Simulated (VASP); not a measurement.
# In2GaP3 (P3m1) in VASP: settings compared

The runs below take In2GaP3 through single point, with r2SCAN, PBE.

All numbers are computed with VASP 6.6.1; they aren't measurements. Logs are shortened: lines on timing, memory, paths and dates and some standing lists are left out, and cuts for length are marked.

## 1. The cell of the first run

It takes space group P3m1 (No. 156, trigonal). The conventional cell has a = 4.071 Å, b = 4.071 Å, c = 10.000 Å, α = 90.00°, β = 90.00°, γ = 120.00°. Ga (site symmetry 3m) has 4 P at 2.36 to 2.46 Å within 3.1 Å. In (site symmetry 3m) has 4 P at 2.52 to 2.56 Å within 3.3 Å. Within 3.3 Å of In (site symmetry 3m) lie 4 P at 2.52 to 2.54 Å. P (site symmetry 3m) has 3 Ga at 2.46 Å and 1 In at 2.56 Å within 3.2 Å. P (site symmetry 3m) has 4 In at 2.52 to 2.54 Å within 3.3 Å. Within 3.1 Å of P (site symmetry 3m) lie 1 Ga at 2.36 Å and 3 In at 2.52 Å.

## 2. Single point, r2SCAN

POSCAR

```
In2GaP3
1.0
    4.0705851211      0.0000000000      0.0000000000
   -2.0352925605      3.5252301231      0.0000000000
    0.0000000000      0.0000000000      9.9997414922
Ga In P
1 2 3
Direct
    0.0000000000      0.0000000000      0.0009124447
    0.6666666667      0.3333333333      0.6736664668
    0.3333333333      0.6666666667      0.3274886933
    0.6666666667      0.3333333333      0.9295554605
    0.3333333333      0.6666666667      0.5818573287
    0.0000000000      0.0000000000      0.2365196061
```

INCAR.step1

```
ALGO     = Normal         # electronic algorithm
EDIFF    = 1E-4           # SCF threshold, eV
ENCUT    = 520            # plane-wave cutoff, eV
GGA      = PE             # functional
ISMEAR   = -1             # smearing method
LASPH    = True           # aspherical terms in the spheres
LCHARG   = False          # write CHGCAR
LREAL    = False          # projectors in reciprocal space
LWAVE    = True           # write WAVECAR
NBANDS   = 36             # bands
NELM     = 60             # most SCF steps
PREC     = Accurate       # precision mode
SIGMA    = 0.02           # smearing width, eV
```

INCAR.step2

```
ALGO     = Normal         # electronic algorithm
EDIFF    = 1E-6           # SCF threshold, eV
ENCUT    = 520            # plane-wave cutoff, eV
ISIF     = 2              # what is computed and relaxed
ISMEAR   = -1             # smearing method
ISTART   = 1            
LASPH    = True           # aspherical terms in the spheres
LCHARG   = False          # write CHGCAR
LMIXTAU  = True         
LREAL    = False          # projectors in reciprocal space
LWAVE    = False          # write WAVECAR
METAGGA  = R2SCAN         # meta-GGA
NBANDS   = 36             # bands
NELM     = 60             # most SCF steps
PREC     = Accurate       # precision mode
SIGMA    = 0.02           # smearing width, eV
```

KPOINTS

```
k-points
0
Gamma
  6 6 2
```

Potentials or basis: VASP PAW PBE potentials, release 64 (Ga_d, In_d, P).

Started as:

```
> cat potpaw_PBE.64/Ga_d/POTCAR potpaw_PBE.64/In_d/POTCAR potpaw_PBE.64/P/POTCAR > POTCAR
> cp INCAR.step1 INCAR
> mpirun -np 1 vasp_std > vasp.out
> cp INCAR.step2 INCAR
> mpirun -np 1 vasp_std > vasp.out
```

OUTCAR:

```text
EDIFF = 1E-6
   ENCUT = 520
   ISIF = 2
   ISMEAR = -1
   ISTART = 1
   LASPH = True
   LREAL = False
   METAGGA = R2SCAN
   NELM = 60
   PREC = Accurate

 ion  position               nearest neighbor table
   1  0.000  0.000  0.001-   6 2.36   4 2.46   4 2.46   4 2.46
   2  0.667  0.333  0.674-   5 2.52   5 2.52   5 2.52   4 2.56
   3  0.333  0.667  0.327-   6 2.52   6 2.52   6 2.52   5 2.54
   4  0.667  0.333  0.930-   1 2.46   1 2.46   1 2.46   2 2.56
   5  0.333  0.667  0.582-   2 2.52   2 2.52   2 2.52   3 2.54
   6  0.000  0.000  0.237-   1 2.36   3 2.52   3 2.52   3 2.52

  LATTYP: Found a hexagonal cell.
 ALAT       =     4.0705851211
 C/A-ratio  =     2.4565857720

  Lattice vectors:

 A1 = (   4.0705851211,   0.0000000000,   0.0000000000)
 A2 = (  -2.0352925605,   3.5252301231,   0.0000000000)
 A3 = (   0.0000000000,   0.0000000000,   9.9997414922)

Analysis of symmetry for initial positions (statically):
=====================================================================
 Subroutine PRICEL returns:
 Original cell was already a primitive cell.

 Routine SETGRP: Setting up the symmetry group for a
 hexagonal supercell.

 Subroutine GETGRP returns: Found  6 space group operations
 (whereof  6 operations were pure point group operations)
 out of a pool of 24 trial point group operations.

The static configuration has the point symmetry C_3v.

Analysis of symmetry for dynamics (positions and initial velocities):
=====================================================================
 Subroutine PRICEL returns:
 Original cell was already a primitive cell.

 Routine SETGRP: Setting up the symmetry group for a
 hexagonal supercell.

 Subroutine GETGRP returns: Found  6 space group operations
 (whereof  6 operations were pure point group operations)
 out of a pool of 24 trial point group operations.

The dynamic configuration has the point symmetry C_3v.

 Subroutine INISYM returns: Found  6 space group operations
 (whereof  6 operations are pure point group operations),
 and found     1 'primitive' translations

----------------------------------------------------------------------------------------

                                     Primitive cell

  volume of cell :     143.4938

  direct lattice vectors                    reciprocal lattice vectors
     4.070585121  0.000000000  0.000000000     0.245664928  0.141834712  0.000000000
    -2.035292560  3.525230123  0.000000000     0.000000000  0.283669424  0.000000000
     0.000000000  0.000000000  9.999741492     0.000000000  0.000000000  0.100002585

  length of vectors
     4.070585121  4.070585121  9.999741492     0.283669424  0.283669424  0.100002585

  position of ions in fractional coordinates (direct lattice)
     0.000000000  0.000000000  0.000912445
     0.666666667  0.333333333  0.673666467
     0.333333333  0.666666667  0.327488693
     0.666666667  0.333333333  0.929555460
     0.333333333  0.666666667  0.581857329
     0.000000000  0.000000000  0.236519606

  ion indices of the primitive-cell ions
   primitive index   ion index
                 1           1
                 2           2
                 3           3
                 4           4
                 5           5
                 6           6

----------------------------------------------------------------------------------------

 KPOINTS: k-points

Automatic generation of k-mesh.
 Grid dimensions read from file:
 generate k-points for:    6    6    2

 Generating k-lattice:

  Cartesian coordinates                     Fractional coordinates (reciprocal lattice)
     0.040944155  0.023639119  0.000000000     0.166666667  0.000000000  0.000000000
     0.000000000  0.047278237  0.000000000     0.000000000  0.166666667  0.000000000
     0.000000000  0.000000000  0.050001293     0.000000000  0.000000000  0.500000000

  Length of vectors
     0.047278237  0.047278237  0.050001293

  Shift w.r.t. Gamma in fractional coordinates (k-lattice)
     0.000000000  0.000000000  0.000000000

 Subroutine IBZKPT returns following result:
 ===========================================

 Found     14 irreducible k-points:

 Following reciprocal coordinates:
            Coordinates               Weight
  0.000000  0.000000  0.000000      1.000000
  0.166667  0.000000  0.000000      6.000000
  0.333333  0.000000  0.000000      6.000000
  0.500000 -0.000000  0.000000      3.000000
  0.166667  0.166667  0.000000      6.000000
  0.333333  0.166667  0.000000     12.000000
  0.333333  0.333333  0.000000      2.000000
  0.000000  0.000000  0.500000      1.000000
  0.166667  0.000000  0.500000      6.000000
  0.333333  0.000000  0.500000      6.000000
  0.500000 -0.000000  0.500000      3.000000
  0.166667  0.166667  0.500000      6.000000
  0.333333  0.166667  0.500000     12.000000
  0.333333  0.333333  0.500000      2.000000
   k-points           NKPTS =     14   k-points in BZ     NKDIM =     14   number of bands    NBANDS=     36
   number of dos      NEDOS =    301   number of ions     NIONS =      6
   total plane-waves  NPLWV =  72000
   dimension x,y,z NGX =    30 NGY =   30 NGZ =   80
   dimension x,y,z NGXF=    60 NGYF=   60 NGZF=  160
   ions per type =               1   2   3
   NGX,Y,Z   is equivalent  to a cutoff of  12.25, 12.25, 13.30 a.u.
   NGXF,Y,Z  is equivalent  to a cutoff of  24.50, 24.50, 26.60 a.u.
 SYSTEM =  unknown system
   PREC   = accura    normal or accurate (medium, high low for compatibility)
   ISTART =      1    job   : 0-new  1-cont  2-samecut
   ICHARG =      0    charge: 1-file 2-atom 10-const
   ISPIN  =      1    spin polarized calculation?
   LNONCOLLINEAR =      F non collinear calculations
   LSORBIT =      F    spin-orbit coupling
   LASPH  =      T    aspherical Exc in radial PAW
   ENCUT  =  520.0 eV  38.22 Ry    6.18 a.u.   7.57  7.57 18.59*2*pi/ulx,y,z
   NELM   =     60;   NELMIN=  2; NELMDL=  0     # of ELM steps
   EDIFF  = 0.1E-05   stopping-criterion for ELM
   LREAL  =      F    real-space projection
   EDIFFG = 0.1E-04   stopping-criterion for IOM
   NSW    =      0    number of steps for IOM
   IBRION =     -1    ionic relax: 0-MD 1-quasi-New 2-CG
   NFREE  =      0    steps in history (QN), initial steepest desc. (CG)
   ISIF   =      2    stress and relaxation
   ISYM   =      2    0-nonsym 1-usesym 2-fastsym
   POTIM  = 0.5000    time-step for ionic-motion
   TEBEG  =    0.0;   TEEND  =   0.0 temperature during run
   PSTRESS=    0.0 pullay stress
   NELECT =      54.0000    total number of electrons
   NUPDOWN=      -1.0000    fix difference up-down
   EMIN   =  10.00;   EMAX   =-10.00  energy-range for DOS
   EFERMI =   0.00;   METHOD = LEGACY
   ISMEAR =    -1;   SIGMA  =   0.02  broadening in eV -4-tet -1-fermi 0-gaus
   EFERMI_NEDOS =   21; number of points for ismear=-14 and -15
   IALGO  =     38    algorithm
   IMIX   =      4    mixing-type and parameters
     AMIX     =   0.40;   BMIX     =  1.00
     AMIX_MAG =   1.60;   BMIX_MAG =  1.00
  volume/ion in A,a.u.               =      23.92       161.39
  Fermi-wavevector in a.u.,A,eV,Ry     =   1.181939  2.233541 19.007063  1.396980
  Thomas-Fermi vector in A             =   2.318203
   LORBIT       =      0    0 simple, 1 ext, 2 COOP (PROOUT), +10 PAW based schemes
   METAGGA = R2SCAN    functional components
   LHFCALC =     F    Hartree Fock is set to
   AEXX    =    0.0000 exact exchange contribution
   IVDW    =     0    specifies the selected vdW correction
   LEPSILON=     F    determine dielectric tensor
   LRPA    =     F    only Hartree local field effects (RPA)
 non-spin polarized calculation
  energy-cutoff  :      520.00
  volume of cell :      143.49
 maximum number of plane-waves:      3886
   NGX = 15   NGY = 15   NGZ = 37

 number of electron      54.0000004 magnetization

 Free energy of the ion-electron system (eV)
  ---------------------------------------------------
  ext. energy  EPLUGINS =         0.00000000
  ---------------------------------------------------
  free energy    TOTEN  =       -85.82633031 eV

  energy without entropy =      -85.82633031  energy(sigma->0) =      -85.82633031

 E-fermi :   5.2313     XC(G=0): -10.0036

 val. band max:        4.7675599900   @ k =   0.0000   0.0000   0.0000
 cond. band min:       5.7041618398   @ k =   0.0000   0.0000   0.0000
 fundamental gap:      0.9366018497
 Fermi energy:         5.2313254760

 k-point     1 :       0.0000    0.0000    0.0000
  band No.  band energies     occupation
      1     -10.4365      2.00000
      2     -10.3646      2.00000
      3     -10.3645      2.00000
      4     -10.2975      2.00000
      5     -10.2975      2.00000
      6     -10.0115      2.00000
[... 28 lines left out ...]
     35       9.7792      0.00000
     36      10.2061      0.00000

 k-point     2 :       0.1667    0.0000    0.0000
  band No.  band energies     occupation
      1     -10.4348      2.00000
      2     -10.3747      2.00000
      3     -10.3581      2.00000
      4     -10.3006      2.00000
      5     -10.2967      2.00000
      6     -10.0307      2.00000
[... 28 lines left out ...]
     35       9.9747      0.00000
     36      10.3511      0.00000

 k-point     3 :       0.3333    0.0000    0.0000
  band No.  band energies     occupation
      1     -10.4349      2.00000
      2     -10.3925      2.00000
      3     -10.3466      2.00000
      4     -10.3063      2.00000
      5     -10.2935      2.00000
      6     -10.0756      2.00000
[... 28 lines left out ...]
     35      10.8346      0.00000
     36      10.9793      0.00000

 k-point     4 :       0.5000   -0.0000    0.0000
  band No.  band energies     occupation
      1     -10.4371      2.00000
      2     -10.3996      2.00000
      3     -10.3418      2.00000
      4     -10.3091      2.00000
      5     -10.2910      2.00000
      6     -10.0990      2.00000
[... 28 lines left out ...]
     35      10.9022      0.00000
     36      11.7282      0.00000

 k-point     5 :       0.1667    0.1667    0.0000
  band No.  band energies     occupation
      1     -10.4329      2.00000
      2     -10.3890      2.00000
      3     -10.3500      2.00000
      4     -10.3038      2.00000
      5     -10.2957      2.00000
      6     -10.0585      2.00000
[... 265 lines left out ...]
 k-point    12 :       0.1667    0.1667    0.5000
  band No.  band energies     occupation
      1     -10.4329      2.00000
      2     -10.3891      2.00000
      3     -10.3500      2.00000
      4     -10.3038      2.00000
      5     -10.2957      2.00000
      6     -10.0580      2.00000
[... 28 lines left out ...]
     35      10.8172      0.00000
     36      10.9345      0.00000

 k-point    13 :       0.3333    0.1667    0.5000
  band No.  band energies     occupation
      1     -10.4311      2.00000
      2     -10.4026      2.00000
      3     -10.3440      2.00000
      4     -10.3061      2.00000
      5     -10.2943      2.00000
      6     -10.0878      2.00000
[... 28 lines left out ...]
     35      10.8206      0.00000
     36      11.3059      0.00000

 k-point    14 :       0.3333    0.3333    0.5000
  band No.  band energies     occupation
      1     -10.4226      2.00000
      2     -10.4123      2.00000
      3     -10.3441      2.00000
      4     -10.3020      2.00000
      5     -10.2989      2.00000
      6     -10.0855      2.00000
[... 28 lines left out ...]
     35      11.0401      0.00000
     36      11.3069      0.00000

------------------------ aborting loop because EDIFF is reached ----------------------------------------

  FORCE on cell =-STRESS in cart. coord.  units (eV):
  Direction    XX          YY          ZZ          XY          YZ          ZX
  --------------------------------------------------------------------------------------
  -------------------------------------------------------------------------------------
  Total       -0.0963364     -0.0963364     -0.1303116     -0.0000000      0.0000000     -0.0000000
  in kB       -1.0756420     -1.0756420     -1.4549916     -0.0000000      0.0000000     -0.0000000
  external PRESSURE =      -1.2020918 kB  Pullay stress =       0.0000000 kB

 VOLUME and BASIS-vectors are now :
 -----------------------------------------------------------------------------
  energy-cutoff  :      520.00
  volume of cell :      143.49
      direct lattice vectors                 reciprocal lattice vectors
     4.070585121  0.000000000  0.000000000     0.245664928  0.141834712  0.000000000
    -2.035292560  3.525230123  0.000000000     0.000000000  0.283669424  0.000000000
     0.000000000  0.000000000  9.999741492     0.000000000  0.000000000  0.100002585

 POSITION                                       TOTAL-FORCE (eV/Angst)
 -----------------------------------------------------------------------------------
      0.00000      0.00000      0.00912         0.000000     -0.000000     -0.001620
      2.03529      1.17508      6.73649        -0.000000      0.000000      0.001652
     -0.00000      2.35015      3.27480        -0.000000      0.000000     -0.004077
      2.03529      1.17508      9.29531        -0.000000      0.000000     -0.008339
     -0.00000      2.35015      5.81842        -0.000000      0.000000      0.005615
      0.00000      0.00000      2.36513        -0.000000      0.000000      0.006769
 -----------------------------------------------------------------------------------
    total drift:                               -0.000006      0.000004     -0.008256

  FREE ENERGIE OF THE ION-ELECTRON SYSTEM (eV)
  ---------------------------------------------------
  free  energy   TOTEN  =       -85.8263303106 eV

  energy  without entropy=      -85.8263303106  energy(sigma->0) =      -85.82633031
```

Run time: 3 min. Hardware: 1 thread of Intel Xeon 6975P-C (Granite Rapids), shared host; peak memory 0.31 GiB.

Results:

- Free energy: -85.8263 eV
- Pressure: -0.1 GPa
- Largest force: 0.008 eV/Å
- Band gap on the k mesh: 0.94 eV, direct

Forces in eV/Å, atoms in the order of the input:
```
Ga   0.000  0.000 -0.002
In   0.000  0.000  0.002
In   0.000  0.000 -0.004
P    0.000  0.000 -0.008
P    0.000  0.000  0.006
P    0.000  0.000  0.007
```

Caveat: the PAW data sets were made with another functional, which shifts forces and pressure a little; spin-orbit coupling is left out, which moves the levels of the heavy elements. A k mesh can miss the band edges.

(Continued in part 2 of 2.)
